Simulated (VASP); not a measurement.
Write the native input for VASP 6.6.1 that does the following.

* Task: relaxation of shape and atoms at fixed volume
* Functional: PBE
* Potentials or basis: VASP PAW PBE potentials, release 64 (Ga_d, Sb, N)
* Cutoff: 600 eV
* k mesh: 12 × 12 × 6
* Occupations: fermi-dirac, width 0.15 eV
* Spin: no spin polarisation
* Dipole correction: no
* Further INCAR settings: ALGO = Normal; EDIFF = 1e-07; IBRION = 2; EDIFFG = -0.001; NSW = 80; ISIF = 4

The structure of Ga2SbN lies in POSCAR:

```
Ga2SbN
1.0
    3.6628914935      0.0000000000      0.0000000000
   -1.8314457467      3.1721570846      0.0000000000
    0.0000000000      0.0000000000      6.6907118716
Ga Sb N
2 1 1
Direct
    0.3333333333      0.6666666667      0.0822310816
    0.6666666667      0.3333333333      0.4386767517
    0.6666666667      0.3333333333      0.8566734484
    0.3333333333      0.6666666667      0.3724187184
```

These files were run (other wordings do the same):

INCAR

```
PREC = Accurate ; ENCUT = 600
EDIFF = 1E-7 ; ISMEAR = -1
SIGMA = 0.15 ; LREAL = False
LASPH = True ; NELM = 120
ALGO = Normal ; ISIF = 4
LWAVE = False ; LCHARG = False
GGA = PE ; IBRION = 2
NSW = 80 ; EDIFFG = -0.001
GGA_COMPAT = False ; NELMIN = 4
```

KPOINTS

```
Automatic mesh
0
Gamma
  12 12 6
```

Potentials or basis: VASP PAW PBE potentials, release 64 (Ga_d, Sb, N).

Launch:

```sh
$ cat potpaw_PBE.64/Ga_d/POTCAR potpaw_PBE.64/Sb/POTCAR potpaw_PBE.64/N/POTCAR > POTCAR
$ mpirun -np 1 vasp_std > vasp.out
```

Results of the run:

The energy gained by relaxing is 0.6 meV/atom. The ionic steps are 23. The pressure after relaxing is 1.2 GPa. The band gap on the k mesh is zero (bands 18 and 19 overlap by 2.04 eV).

Caveat: spin-orbit coupling is left out, which moves the levels of the heavy elements.

It took 38 min on 1 thread of Oxide Virtual Turin-like Processor (shared host), peak memory 0.35 GiB.
